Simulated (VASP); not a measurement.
# Zn7CoS8 (F-43m) in VASP: single point with PBEsol

Aim: the single point of Zn7CoS8 with PBEsol.

All numbers are computed with VASP 6.6.1; they aren't measurements. Logs are shortened: lines on timing, memory, paths and dates and some standing lists are left out, and cuts for length are marked.

## Step 1: The cell of the first run

It takes space group F-43m (No. 216, cubic). Conventional cell: a = 10.819 Å, b = 10.819 Å, c = 10.819 Å, α = 90.00°, β = 90.00°, γ = 90.00°. Within 3.1 Å of Co (site symmetry -43m) lie 4 S at 2.34 Å. Within 3.1 Å of Zn (site symmetry 2mm) lie 4 S at 2.34 Å. Zn (site symmetry -43m) has 4 S at 2.34 Å within 3.1 Å. Within 3.1 Å of S (site symmetry 3m) lie 1 Co at 2.34 Å and 3 Zn at 2.34 Å. Within 3.1 Å of S (site symmetry 3m) lie 4 Zn at 2.34 Å.

## Step 2: Single point, PBEsol, collinear spin, ferromagnetic start

The input, INCAR:

```
SYSTEM = Zn7CoS8
ALGO = Normal
EDIFF = 1E-6
ENCUT = 600
GGA = PS
GGA_COMPAT = .FALSE.
ISIF = 2
ISMEAR = 0
ISPIN = 2
LASPH = .TRUE.
LCHARG = .FALSE.
LMAXMIX = 4
LORBIT = 11
LREAL = .FALSE.
LWAVE = .FALSE.
MAGMOM = 0.75 0 0 0 0 0 0 0 0 0 0 0 0 0 0 0
NBANDS = 88
NELM = 200
NUPDOWN = 0.75
PREC = Accurate
SIGMA = 0.05
```

The input, KPOINTS:

```
k-points
0
G
  3 3 3
  0 0 0
```

The input, POSCAR:

```
Zn7CoS8
1.0
    0.0000000000      5.4093000000      5.4093000000
    5.4093000000      0.0000000000      5.4093000000
    5.4093000000      5.4093000000      0.0000000000
Co Zn S
1 7 8
Direct
    0.0000000000      1.0000000000      1.0000000000
    0.0001569409      0.0001569409      0.4998430591
    0.0001569409      0.4998430591      0.0001569409
    0.0001569409      0.4998430591      0.4998430591
    0.4998430591      0.0001569409      0.0001569409
    0.4998430591      0.0001569409      0.4998430591
    0.4998430591      0.4998430591      0.0001569409
    0.5000000000      0.5000000000      0.5000000000
    0.1246306980      0.1246306980      0.1246306980
    0.1246306980      0.1246306980      0.6261079060
    0.1246306980      0.6261079060      0.1246306980
    0.1249064667      0.6250311778      0.6250311778
    0.6261079060      0.1246306980      0.1246306980
    0.6250311778      0.1249064667      0.6250311778
    0.6250311778      0.6250311778      0.1249064667
    0.6250311778      0.6250311778      0.6250311778
```

Potentials or basis: VASP PAW PBE potentials, release 64 (Co, Zn, S).

Launch:

```bash
cat potpaw_PBE.64/Co/POTCAR potpaw_PBE.64/Zn/POTCAR potpaw_PBE.64/S/POTCAR > POTCAR
mpirun -np 1 vasp_std > vasp.out
```

OUTCAR:

```text
SYSTEM = Zn7CoS8
   EDIFF = 1E-6
   ENCUT = 600
   GGA = PS
   ISIF = 2
   ISMEAR = 0
   ISPIN = 2
   LASPH = .TRUE.
   LORBIT = 11
   LREAL = .FALSE.
   NELM = 200
   NUPDOWN = 0.75
   PREC = Accurate

 ion  position               nearest neighbor table
   1  0.000  0.000  0.000-   9 2.34  10 2.34  11 2.34  13 2.34
   2  0.000  0.000  0.500-  12 2.34  14 2.34  10 2.34   9 2.34
   3  0.000  0.500  0.000-  12 2.34  15 2.34  11 2.34   9 2.34
   4  0.000  0.500  0.500-  16 2.34  12 2.34  10 2.34  11 2.34
   5  0.500  0.000  0.000-  14 2.34  15 2.34  13 2.34   9 2.34
   6  0.500  0.000  0.500-  16 2.34  14 2.34  10 2.34  13 2.34
[... 8 lines left out ...]
  15  0.625  0.625  0.125-   8 2.34   5 2.34   3 2.34   7 2.34
  16  0.625  0.625  0.625-   8 2.34   6 2.34   7 2.34   4 2.34

  LATTYP: Found a face centered cubic cell.
 ALAT       =    10.8186000000

  Lattice vectors:

 A1 = (   0.0000000000,   5.4093000000,   5.4093000000)
 A2 = (   5.4093000000,   0.0000000000,   5.4093000000)
 A3 = (   5.4093000000,   5.4093000000,   0.0000000000)

Analysis of symmetry for initial positions (statically):
=====================================================================
 Subroutine PRICEL returns:
 Original cell was already a primitive cell.

 Routine SETGRP: Setting up the symmetry group for a
 face centered cubic supercell.

 Subroutine GETGRP returns: Found 24 space group operations
 (whereof 24 operations were pure point group operations)
 out of a pool of 48 trial point group operations.

The static configuration has the point symmetry T_d .

Analysis of symmetry for dynamics (positions and initial velocities):
=====================================================================
 Subroutine PRICEL returns:
 Original cell was already a primitive cell.

 Routine SETGRP: Setting up the symmetry group for a
 face centered cubic supercell.

 Subroutine GETGRP returns: Found 24 space group operations
 (whereof 24 operations were pure point group operations)
 out of a pool of 48 trial point group operations.

The dynamic configuration has the point symmetry T_d .

Analysis of structural, dynamic, and magnetic symmetry:
=====================================================================
 Subroutine PRICEL returns:
 Original cell was already a primitive cell.

 Routine SETGRP: Setting up the symmetry group for a
 face centered cubic supercell.

[... 153 lines left out ...]
  ---------------------------------------------------
  ext. energy  EPLUGINS =         0.00000000
  ---------------------------------------------------
  free energy    TOTEN  =       -64.19294930 eV

  energy without entropy =      -64.17723835  energy(sigma->0) =      -64.18509383

 E-fermi :   3.1741     XC(G=0):  -9.8480

 val. band max:        3.1271070879   @ k =  -0.3333   0.3333   0.0000
 cond. band min:       2.8806293842   @ k =  -0.3333   0.3333   0.0000
 fundamental gap:     -0.2464777037
 Fermi energy:         2.8450382288

 spin component 1

 k-point     1 :       0.0000    0.0000    0.0000
  band No.  band energies     occupation
      1     -10.9610      1.00000
      2     -10.0457      1.00000
      3     -10.0457      1.00000
      4     -10.0457      1.00000
      5     -10.0164      1.00000
      6      -9.7296      1.00000
[... 329 lines left out ...]
     81       7.6044      0.00000
     82       7.6057      0.00000
 Fermi energy:         3.1740657051

 spin component 2

 k-point     1 :       0.0000    0.0000    0.0000
  band No.  band energies     occupation
      1     -10.9607      1.00000
      2     -10.0463      1.00000
      3     -10.0463      1.00000
      4     -10.0463      1.00000
      5     -10.0159      1.00000
      6      -9.7304      1.00000
[... 329 lines left out ...]
     81       7.6099      0.00000
     82       7.6312      0.00000
 [bands above 82 left out]

------------------------ aborting loop because EDIFF is reached ----------------------------------------

  FORCE on cell =-STRESS in cart. coord.  units (eV):
  Direction    XX          YY          ZZ          XY          YZ          ZX
  --------------------------------------------------------------------------------------
  -------------------------------------------------------------------------------------
  Total       -7.6400114     -7.6400114     -7.6400114      0.0000000      0.0000000      0.0000000
  in kB      -38.6679714    -38.6679714    -38.6679714      0.0000000      0.0000000      0.0000000
  external PRESSURE =     -38.6679714 kB  Pullay stress =       0.0000000 kB

 VOLUME and BASIS-vectors are now :
 -----------------------------------------------------------------------------
  energy-cutoff  :      600.00
  volume of cell :      316.56
      direct lattice vectors                 reciprocal lattice vectors
     0.000000000  5.409300000  5.409300000    -0.092433402  0.092433402  0.092433402
     5.409300000  0.000000000  5.409300000     0.092433402 -0.092433402  0.092433402
     5.409300000  5.409300000  0.000000000     0.092433402  0.092433402 -0.092433402

 POSITION                                       TOTAL-FORCE (eV/Angst)
 -----------------------------------------------------------------------------------
      0.00000      0.00000      0.00000        -0.000000     -0.000000     -0.000000
      2.70465      2.70465      0.00170        -0.000000     -0.000000      0.000496
      2.70465      0.00170      2.70465        -0.000000      0.000496     -0.000000
      5.40760      2.70465      2.70465        -0.000496     -0.000000     -0.000000
      0.00170      2.70465      2.70465         0.000496     -0.000000     -0.000000
      2.70465      5.40760      2.70465        -0.000000     -0.000496     -0.000000
[... 8 lines left out ...]
      4.05664      4.05664      6.76196         0.004227      0.004227     -0.004227
      6.76196      6.76196      6.76196        -0.004227     -0.004227     -0.004227
 -----------------------------------------------------------------------------------
    total drift:                                0.000003      0.000003      0.000003

  FREE ENERGIE OF THE ION-ELECTRON SYSTEM (eV)
  ---------------------------------------------------
  free  energy   TOTEN  =       -64.1929493032 eV

  energy  without entropy=      -64.1772383514  energy(sigma->0) =      -64.18509383

 total charge

# of ion       s       p       d       tot
------------------------------------------
    1        0.355   0.349   7.299   8.004
    2        0.530   0.478   9.793  10.801
    3        0.530   0.478   9.793  10.801
    4        0.530   0.478   9.793  10.801
    5        0.530   0.478   9.793  10.801
    6        0.530   0.478   9.793  10.801
[... 8 lines left out ...]
   15        1.310   2.405   0.000   3.715
   16        1.310   2.405   0.000   3.715
--------------------------------------------------
tot         14.561  22.760  75.858 113.179

 magnetization (x)

# of ion       s       p       d       tot
------------------------------------------
    1        0.005   0.011   0.717   0.733
    2       -0.000   0.000  -0.001  -0.001
    3       -0.000   0.000  -0.001  -0.001
    4       -0.000   0.000  -0.001  -0.001
    5       -0.000   0.000  -0.001  -0.001
    6       -0.000   0.000  -0.001  -0.001
[... 8 lines left out ...]
   15       -0.000  -0.003   0.000  -0.003
   16       -0.000  -0.003   0.000  -0.003
--------------------------------------------------
tot          0.007  -0.007   0.713   0.712
```

stdout:

```text
POSCAR found type information on POSCAR CoZnS
 POSCAR found :  3 types and      16 ions
 scaLAPACK will be used
 -----------------------------------------------------------------------------
|                                                                             |
|                                                                             |
|     You enforced a specific xc type in the INCAR file but a different       |
|     I HOPE YOU KNOW WHAT YOU ARE DOING!                                     |
|                                                                             |
 -----------------------------------------------------------------------------

 LDA part: xc-table for (Slater+PW92), standard interpolation
 POSCAR, INCAR and KPOINTS ok, starting setup
 FFT: planning ... GRIDC
 FFT: planning ... GRID_SOFT
 FFT: planning ... GRID
 WAVECAR not read
 entering main loop
```

It took 12 min on 1 thread of Intel Xeon 8481C, shared host; peak memory 0.88 GiB.

What came out:

```yaml
Free_energy: -64.1929 eV
Pressure: -3.9 GPa
Largest_force: 0.946 eV/Å
Net_moment: 0.75 μB per cell
Site_moments: Co +0.73; Zn -0.00; S -0.00 μB
Valence_electrons_inside_the_program's_atomic_spheres: Co 8.00; Zn 10.80; S 3.68, 3.71 (each value once)
```

Forces on the atoms (eV/Å):
```
Co   0.000  0.000  0.000
Zn   0.000  0.000  0.000
Zn   0.000  0.000  0.000
Zn   0.000  0.000  0.000
Zn   0.000  0.000  0.000
Zn   0.000  0.000  0.000
Zn   0.000  0.000  0.000
Zn   0.000  0.000  0.000
S   -0.546 -0.546 -0.546
S    0.546  0.546 -0.546
S    0.546 -0.546  0.546
S   -0.004  0.004  0.004
S   -0.546  0.546  0.546
S    0.004 -0.004  0.004
S    0.004  0.004 -0.004
S   -0.004 -0.004 -0.004
```

Caveat: the cell stands under tension; the PAW data sets were made with another functional, which shifts forces and pressure a little; the total moment is fixed, so each spin has its own Fermi level and the state may be an excited one; a cell with one magnetic atom can't hold antiferromagnetic order, which such compounds often take.
